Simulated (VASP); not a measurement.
# HgTe (P3_121) in VASP: a series of runs

The runs below take HgTe through single point, with PBE.

All numbers are computed with VASP 6.6.1; they aren't measurements. Logs are shortened: lines on timing, memory, paths and dates and some standing lists are left out, and cuts for length are marked.

**1. The cell of the first run**

The structure is trigonal, space group P3_121 (No. 152). Conventional cell: a = 4.655 Å, b = 4.655 Å, c = 10.423 Å, α = 90.00°, β = 90.00°, γ = 120.00°. Within 3.7 Å of Hg (site symmetry 2) lie 6 Te at 2.72 to 3.69 Å. Te (site symmetry 2) has 6 Hg at 2.72 to 3.69 Å within 3.7 Å.

**2. Single point, PBE**

INCAR

```
SYSTEM = HgTe
PREC = Accurate
ENCUT = 520
EDIFF = 1E-7
ISMEAR = 0
SIGMA = 0.02
LREAL = .False.
LASPH = .True.
NELM = 80
ALGO = Normal
ISIF = 2
LWAVE = .False.
LCHARG = .False.
GGA = PE
NBANDS = 36
```

KPOINTS

```
Automatic mesh
0
Gamma
  6 6 4
  0 0 0
```

POSCAR

```
HgTe
1.0
    4.6554375016      0.0000000000      0.0000000000
   -2.3277187508      4.0317271421      0.0000000000
    0.0000000000      0.0000000000     10.4231886400
Hg Te
3 3
Direct
    0.3161415300      0.3161415300      0.0000000000
    0.0000000000      0.6838584700      0.6666666667
    0.6838584700      0.0000000000      0.3333333333
    0.4855709500      0.4855709500      0.5000000000
    0.0000000000      0.5144290500      0.1666666667
    0.5144290500      0.0000000000      0.8333333333
```

Potentials or basis: VASP PAW PBE potentials, release 64 (Hg, Te).

Launch:

```console
> cat potpaw_PBE.64/Hg/POTCAR potpaw_PBE.64/Te/POTCAR > POTCAR
> mpirun -np 1 vasp_std > vasp.out
```

OUTCAR:

```text
SYSTEM = HgTe
   PREC = Accurate
   ENCUT = 520
   EDIFF = 1E-7
   ISMEAR = 0
   LREAL = .False.
   LASPH = .True.
   NELM = 80
   ISIF = 2
   GGA = PE

 ion  position               nearest neighbor table
   1  0.316  0.316  0.000-   6 2.72   5 2.72   6 3.33   5 3.33   5 3.69   6 3.69
   2  0.000  0.684  0.667-   6 2.72   4 2.72   6 3.33   4 3.33   6 3.69   4 3.69
   3  0.684  0.000  0.333-   5 2.72   4 2.72   5 3.33   4 3.33   5 3.69   4 3.69
   4  0.486  0.486  0.500-   3 2.72   2 2.72   3 3.33   2 3.33   2 3.69   3 3.69
   5  0.000  0.514  0.167-   3 2.72   1 2.72   3 3.33   1 3.33   3 3.69   1 3.69
   6  0.514  0.000  0.833-   2 2.72   1 2.72   2 3.33   1 3.33   2 3.69   1 3.69

  LATTYP: Found a hexagonal cell.
 ALAT       =     4.6554375016
 C/A-ratio  =     2.2389278422

  Lattice vectors:

 A1 = (   4.6554375016,   0.0000000000,   0.0000000000)
 A2 = (  -2.3277187508,   4.0317271421,   0.0000000000)
 A3 = (   0.0000000000,   0.0000000000,  10.4231886400)

Analysis of symmetry for initial positions (statically):
=====================================================================
 Subroutine PRICEL returns:
 Original cell was already a primitive cell.

 Routine SETGRP: Setting up the symmetry group for a
 hexagonal supercell.

 Subroutine GETGRP returns: Found  6 space group operations
 (whereof  2 operations were pure point group operations)
 out of a pool of 24 trial point group operations.

The static configuration has the point symmetry C_2 .
 The point group associated with its full space group is D_3 .

Analysis of symmetry for dynamics (positions and initial velocities):
=====================================================================
 Subroutine PRICEL returns:
 Original cell was already a primitive cell.

 Routine SETGRP: Setting up the symmetry group for a
 hexagonal supercell.

 Subroutine GETGRP returns: Found  6 space group operations
 (whereof  2 operations were pure point group operations)
 out of a pool of 24 trial point group operations.

The dynamic configuration has the point symmetry C_2 .
 The point group associated with its full space group is D_3 .

 Subroutine INISYM returns: Found  6 space group operations
 (whereof  2 operations are pure point group operations),
 and found     1 'primitive' translations

----------------------------------------------------------------------------------------

                                     Primitive cell
[... 100 lines left out ...]
   EDIFFG = 0.1E-05   stopping-criterion for IOM
   NSW    =      0    number of steps for IOM
   IBRION =     -1    ionic relax: 0-MD 1-quasi-New 2-CG
   NFREE  =      0    steps in history (QN), initial steepest desc. (CG)
   ISIF   =      2    stress and relaxation
   ISYM   =      2    0-nonsym 1-usesym 2-fastsym
   POTIM  = 0.5000    time-step for ionic-motion
   TEBEG  =    0.0;   TEEND  =   0.0 temperature during run
   PSTRESS=    0.0 pullay stress
   NELECT =      54.0000    total number of electrons
   NUPDOWN=      -1.0000    fix difference up-down
   EMIN   =  10.00;   EMAX   =-10.00  energy-range for DOS
   EFERMI =   0.00;   METHOD = LEGACY
   ISMEAR =     0;   SIGMA  =   0.02  broadening in eV -4-tet -1-fermi 0-gaus
   EFERMI_NEDOS =   21; number of points for ismear=-14 and -15
   IALGO  =     38    algorithm
   IMIX   =      4    mixing-type and parameters
     AMIX     =   0.40;   BMIX     =  1.00
     AMIX_MAG =   1.60;   BMIX_MAG =  1.00
  volume/ion in A,a.u.               =      32.61       220.04
  Fermi-wavevector in a.u.,A,eV,Ry     =   1.065914  2.014285 15.458556  1.136172
  Thomas-Fermi vector in A             =   2.201481
   LORBIT       =      0    0 simple, 1 ext, 2 COOP (PROOUT), +10 PAW based schemes
   GGA     = PE    functional components
   LHFCALC =     F    Hartree Fock is set to
   AEXX    =    0.0000 exact exchange contribution
   IVDW    =     0    specifies the selected vdW correction
   LEPSILON=     F    determine dielectric tensor
   LRPA    =     F    only Hartree local field effects (RPA)
 non-spin polarized calculation
 Gauss-broadening in eV      SIGMA  =   0.02
  energy-cutoff  :      520.00
  volume of cell :      195.64
 maximum number of plane-waves:      5293
 NGX is ok and might be reduce to    36
   NGX = 17   NGY = 17   NGZ = 39

 number of electron      53.9999996 magnetization

 Free energy of the ion-electron system (eV)
  ---------------------------------------------------
  ext. energy  EPLUGINS =         0.00000000
  ---------------------------------------------------
  free energy    TOTEN  =       -10.57275289 eV

  energy without entropy =      -10.57275289  energy(sigma->0) =      -10.57275289

 E-fermi :   3.3784     XC(G=0):  -9.1036

 val. band max:        3.2439875415   @ k =   0.0000   0.0000   0.5000
 cond. band min:       3.8733721070   @ k =   0.0000   0.0000   0.0000
 fundamental gap:      0.6293845655
 Fermi energy:         3.3784133070

 k-point     1 :       0.0000    0.0000    0.0000
  band No.  band energies     occupation
      1      -8.6242      2.00000
      2      -7.7791      2.00000
      3      -7.7791      2.00000
      4      -4.0328      2.00000
      5      -4.0328      2.00000
      6      -3.7643      2.00000
[... 925 lines left out ...]
     35       9.1704      0.00000
     36       9.1704      0.00000

------------------------ aborting loop because EDIFF is reached ----------------------------------------

  FORCE on cell =-STRESS in cart. coord.  units (eV):
  Direction    XX          YY          ZZ          XY          YZ          ZX
  --------------------------------------------------------------------------------------
  -------------------------------------------------------------------------------------
  Total        1.4782425      1.4782425      1.3586303     -0.0000000      0.0000000      0.0000000
  in kB       12.1060935     12.1060935     11.1265272     -0.0000000      0.0000000      0.0000000
  external PRESSURE =      11.7795714 kB  Pullay stress =       0.0000000 kB

 VOLUME and BASIS-vectors are now :
 -----------------------------------------------------------------------------
  energy-cutoff  :      520.00
  volume of cell :      195.64
      direct lattice vectors                 reciprocal lattice vectors
     4.655437502  0.000000000  0.000000000     0.214802583  0.124016329  0.000000000
    -2.327718751  4.031727142  0.000000000     0.000000000  0.248032658  0.000000000
     0.000000000  0.000000000 10.423188640     0.000000000  0.000000000  0.095939931

 POSITION                                       TOTAL-FORCE (eV/Angst)
 -----------------------------------------------------------------------------------
      0.73589      1.27460      0.00000         0.016004      0.027720     -0.000000
     -1.59183      2.75713      6.94879         0.016004     -0.027720      0.000000
      3.18366      0.00000      3.47440        -0.032008      0.000000     -0.000000
      1.13027      1.95769      5.21159        -0.089481     -0.154985     -0.000000
     -1.19745      2.07404      1.73720        -0.089481      0.154985     -0.000000
      2.39489      0.00000      8.68599         0.178961      0.000000     -0.000000
 -----------------------------------------------------------------------------------
    total drift:                                0.000002      0.000003      0.000000

  FREE ENERGIE OF THE ION-ELECTRON SYSTEM (eV)
  ---------------------------------------------------
  free  energy   TOTEN  =       -10.5727528870 eV

  energy  without entropy=      -10.5727528870  energy(sigma->0) =      -10.57275289
```

Wall time 5.8 min (1 thread of Intel Xeon 8259CL, shared host); peak memory 0.4 GiB.

What came out:

* Free energy: -10.5728 eV
* Pressure: 1.2 GPa
* Largest force: 0.179 eV/Å
* Band gap on the k mesh: 0.63 eV (least direct gap 0.81 eV)

Forces on the atoms (eV/Å):
```
Hg   0.016  0.028  0.000
Hg   0.016 -0.028  0.000
Hg  -0.032  0.000  0.000
Te  -0.089 -0.155  0.000
Te  -0.089  0.155  0.000
Te   0.179  0.000  0.000
```

Levels at points of the mesh, in eV from the valence-band top:
| k point | band 25 | band 26 | band 27 | band 28 | band 29 | band 30 |
| --- | --- | --- | --- | --- | --- | --- |
| (0.00, 0.00, 0.00) | -0.20 | -0.18 | -0.18 | 0.63 | 2.19 | 2.19 |
| (0.50, 0.00, 0.00) | -1.32 | -1.05 | -0.87 | 0.75 | 1.59 | 1.79 |
| (0.00, 0.00, 0.50) | -0.27 | -0.27 | 0.00 | 1.46 | 1.46 | 2.15 |
| (0.50, 0.00, 0.50) | -1.90 | -1.05 | -0.78 | 1.02 | 1.60 | 2.40 |

Caveat: spin-orbit coupling is left out, which moves the levels of the heavy elements.

**3. Single point, PBE**

INCAR

```
  ALGO = Normal
  EDIFF = 1E-7
  ENCUT = 520
  GGA = PE
  ISIF = 2
  ISMEAR = 0
  LASPH = True
  LCHARG = False
  LREAL = False
  LWAVE = False
  NBANDS = 36
  NELM = 100
  PREC = Accurate
  SIGMA = 0.02
```

KPOINTS

```
k-points
0
Gamma
  6 6 4
```

POSCAR is that of step 2.

Potentials or basis: VASP PAW PBE potentials, release 64 (Hg, Te).

Launch:

```console
> cat potpaw_PBE.64/Hg/POTCAR potpaw_PBE.64/Te/POTCAR > POTCAR
> mpirun -np 1 vasp_std > vasp.out
```

It took 5.5 min on 1 thread of Intel Xeon 8259CL, shared host; peak memory 0.4 GiB.

The run converged. Its results:

```yaml
Free_energy: -10.5728 eV
Pressure: 1.2 GPa
Largest_force: 0.179 eV/Å
Band_gap_on_the_k_mesh: 0.63 eV (least direct gap 0.81 eV)
```

Forces in eV/Å, atoms in the order of the input:
```
Hg   0.016  0.028  0.000
Hg   0.016 -0.028  0.000
Hg  -0.032  0.000  0.000
Te  -0.089 -0.155  0.000
Te  -0.089  0.155  0.000
Te   0.179  0.000  0.000
```

Stress tensor (GPa, compression positive):
```
1.21 0.00 0.00
0.00 1.21 0.00
0.00 0.00 1.11
```

Levels at points of the mesh, in eV from the valence-band top:
| k point | band 25 | band 26 | band 27 | band 28 | band 29 | band 30 |
| --- | --- | --- | --- | --- | --- | --- |
| (0.00, 0.00, 0.00) | -0.20 | -0.18 | -0.18 | 0.63 | 2.19 | 2.19 |
| (0.50, 0.00, 0.00) | -1.32 | -1.05 | -0.87 | 0.75 | 1.59 | 1.79 |
| (0.00, 0.00, 0.50) | -0.27 | -0.27 | 0.00 | 1.46 | 1.46 | 2.15 |
| (0.50, 0.00, 0.50) | -1.90 | -1.05 | -0.78 | 1.02 | 1.60 | 2.40 |

Caveat: spin-orbit coupling is left out, which moves the levels of the heavy elements.

**4. Single point, PBE**

INCAR

```
PREC = Accurate
ENCUT = 520
EDIFF = 1E-6
ISMEAR = 0
SIGMA = 0.02
LREAL = False
LASPH = True
NELM = 80
ALGO = Normal
ISIF = 2
LWAVE = False
LCHARG = False
GGA = PE
NBANDS = 36
```

KPOINTS

```
regular mesh
0
Gamma
  1 1 1
```

POSCAR is that of step 3.

Potentials or basis: VASP PAW PBE potentials, release 64 (Hg, Te).

Launch:

```console
> cat potpaw_PBE.64/Hg/POTCAR potpaw_PBE.64/Te/POTCAR > POTCAR
> mpirun -np 1 vasp_gam > vasp.out
```

OUTCAR:

```text
PREC = Accurate
   ENCUT = 520
   EDIFF = 1E-6
   ISMEAR = 0
   LREAL = False
   LASPH = True
   NELM = 80
   ISIF = 2
   GGA = PE

 ion  position               nearest neighbor table
   1  0.316  0.316  0.000-   6 2.72   5 2.72   6 3.33   5 3.33   5 3.69   6 3.69
   2  0.000  0.684  0.667-   6 2.72   4 2.72   6 3.33   4 3.33   6 3.69   4 3.69
   3  0.684  0.000  0.333-   5 2.72   4 2.72   5 3.33   4 3.33   5 3.69   4 3.69
   4  0.486  0.486  0.500-   3 2.72   2 2.72   3 3.33   2 3.33   2 3.69   3 3.69
   5  0.000  0.514  0.167-   3 2.72   1 2.72   3 3.33   1 3.33   3 3.69   1 3.69
   6  0.514  0.000  0.833-   2 2.72   1 2.72   2 3.33   1 3.33   2 3.69   1 3.69

  LATTYP: Found a hexagonal cell.
 ALAT       =     4.6554375016
 C/A-ratio  =     2.2389278422

  Lattice vectors:

 A1 = (   4.6554375016,   0.0000000000,   0.0000000000)
 A2 = (  -2.3277187508,   4.0317271421,   0.0000000000)
 A3 = (   0.0000000000,   0.0000000000,  10.4231886400)

Analysis of symmetry for initial positions (statically):
=====================================================================
 Subroutine PRICEL returns:
 Original cell was already a primitive cell.

 Routine SETGRP: Setting up the symmetry group for a
 hexagonal supercell.

 Subroutine GETGRP returns: Found  6 space group operations
 (whereof  2 operations were pure point group operations)
 out of a pool of 24 trial point group operations.

The static configuration has the point symmetry C_2 .
 The point group associated with its full space group is D_3 .

Analysis of symmetry for dynamics (positions and initial velocities):
=====================================================================
 Subroutine PRICEL returns:
 Original cell was already a primitive cell.

 Routine SETGRP: Setting up the symmetry group for a
 hexagonal supercell.

[... 107 lines left out ...]
   IMIX   =      4    mixing-type and parameters
     AMIX     =   0.40;   BMIX     =  1.00
     AMIX_MAG =   1.60;   BMIX_MAG =  1.00
  volume/ion in A,a.u.               =      32.61       220.04
  Fermi-wavevector in a.u.,A,eV,Ry     =   1.065914  2.014285 15.458556  1.136172
  Thomas-Fermi vector in A             =   2.201481
   LORBIT       =      0    0 simple, 1 ext, 2 COOP (PROOUT), +10 PAW based schemes
   GGA     = PE    functional components
   LHFCALC =     F    Hartree Fock is set to
   AEXX    =    0.0000 exact exchange contribution
   IVDW    =     0    specifies the selected vdW correction
   LEPSILON=     F    determine dielectric tensor
   LRPA    =     F    only Hartree local field effects (RPA)
 non-spin polarized calculation
 Gauss-broadening in eV      SIGMA  =   0.02
  energy-cutoff  :      520.00
  volume of cell :      195.64
 maximum number of plane-waves:      2615
 NGX is ok and might be reduce to    36
   NGX = 17   NGY = 17   NGZ = 39

 number of electron      53.9999996 magnetization

 Free energy of the ion-electron system (eV)
  ---------------------------------------------------
  ext. energy  EPLUGINS =         0.00000000
  ---------------------------------------------------
  free energy    TOTEN  =         1.53511117 eV

  energy without entropy =        1.53511117  energy(sigma->0) =        1.53511117

 E-fermi :   3.8363     XC(G=0):  -8.8503

 val. band max:        3.7207198521   @ k =   0.0000   0.0000   0.0000
 cond. band min:       4.3044783051   @ k =   0.0000   0.0000   0.0000
 fundamental gap:      0.5837584530
 Fermi energy:         3.8362685934

 k-point     1 :       0.0000    0.0000    0.0000
  band No.  band energies     occupation
      1      -7.9916      2.00000
      2      -7.0552      2.00000
      3      -7.0552      2.00000
      4      -4.0592      2.00000
      5      -4.0592      2.00000
      6      -3.8973      2.00000
[... 28 lines left out ...]
     35       7.8742      0.00000
     36       8.5943      0.00000

------------------------ aborting loop because EDIFF is reached ----------------------------------------

  FORCE on cell =-STRESS in cart. coord.  units (eV):
  Direction    XX          YY          ZZ          XY          YZ          ZX
  --------------------------------------------------------------------------------------
  -------------------------------------------------------------------------------------
  Total       24.6350934     24.6350934     18.4361786      0.0000000      0.0000000      0.0000000
  in kB      201.7495450    201.7495450    150.9834198      0.0000000      0.0000000      0.0000000
  external PRESSURE =     184.8275033 kB  Pullay stress =       0.0000000 kB

 VOLUME and BASIS-vectors are now :
 -----------------------------------------------------------------------------
  energy-cutoff  :      520.00
  volume of cell :      195.64
      direct lattice vectors                 reciprocal lattice vectors
     4.655437502  0.000000000  0.000000000     0.214802583  0.124016329  0.000000000
    -2.327718751  4.031727142  0.000000000     0.000000000  0.248032658  0.000000000
     0.000000000  0.000000000 10.423188640     0.000000000  0.000000000  0.095939931

 POSITION                                       TOTAL-FORCE (eV/Angst)
 -----------------------------------------------------------------------------------
      0.73589      1.27460      0.00000        -0.273980     -0.474547     -0.000000
     -1.59183      2.75713      6.94879        -0.273980      0.474547     -0.000000
      3.18366      0.00000      3.47440         0.547959      0.000000      0.000000
      1.13027      1.95769      5.21159        -0.072636     -0.125809     -0.000000
     -1.19745      2.07404      1.73720        -0.072636      0.125809     -0.000000
      2.39489      0.00000      8.68599         0.145272      0.000000     -0.000000
 -----------------------------------------------------------------------------------
    total drift:                                0.000002      0.000003      0.000000

  FREE ENERGIE OF THE ION-ELECTRON SYSTEM (eV)
  ---------------------------------------------------
  free  energy   TOTEN  =         1.5351111729 eV

  energy  without entropy=        1.5351111729  energy(sigma->0) =        1.53511117
```

stdout:

```text
POSCAR found type information on POSCAR HgTe
 POSCAR found :  2 types and       6 ions
 scaLAPACK will be used
 LDA part: xc-table for (Slater+PW92), standard interpolation
 POSCAR, INCAR and KPOINTS ok, starting setup
 FFT: planning ... GRIDC
 FFT: planning ... GRID_SOFT
 FFT: planning ... GRID
 WAVECAR not read
 entering main loop
```

Wall time 22 s (1 thread of Intel Xeon 8259CL, shared host); peak memory 0.29 GiB.

Results:

```
Free energy   : 1.5351 eV
Pressure      : 18.5 GPa
Largest force : 0.548 eV/Å
```

Forces on the atoms (eV/Å):
```
Hg  -0.274 -0.475  0.000
Hg  -0.274  0.475  0.000
Hg   0.548  0.000  0.000
Te  -0.073 -0.126  0.000
Te  -0.073  0.126  0.000
Te   0.145  0.000  0.000
```

Stress tensor (GPa, compression positive):
```
20.17  0.00  0.00
 0.00 20.17  0.00
 0.00  0.00 15.10
```

Levels at points of the mesh, in eV from the Fermi level:
| k point | band 25 | band 26 | band 27 | band 28 | band 29 | band 30 |
| --- | --- | --- | --- | --- | --- | --- |
| (0.00, 0.00, 0.00) | -0.15 | -0.12 | -0.12 | 0.47 | 1.95 | 1.95 |

Caveat: the k points lie up to 1.56 Å⁻¹ apart; spin-orbit coupling is left out, which moves the levels of the heavy elements.

[end of part 1 of 2]
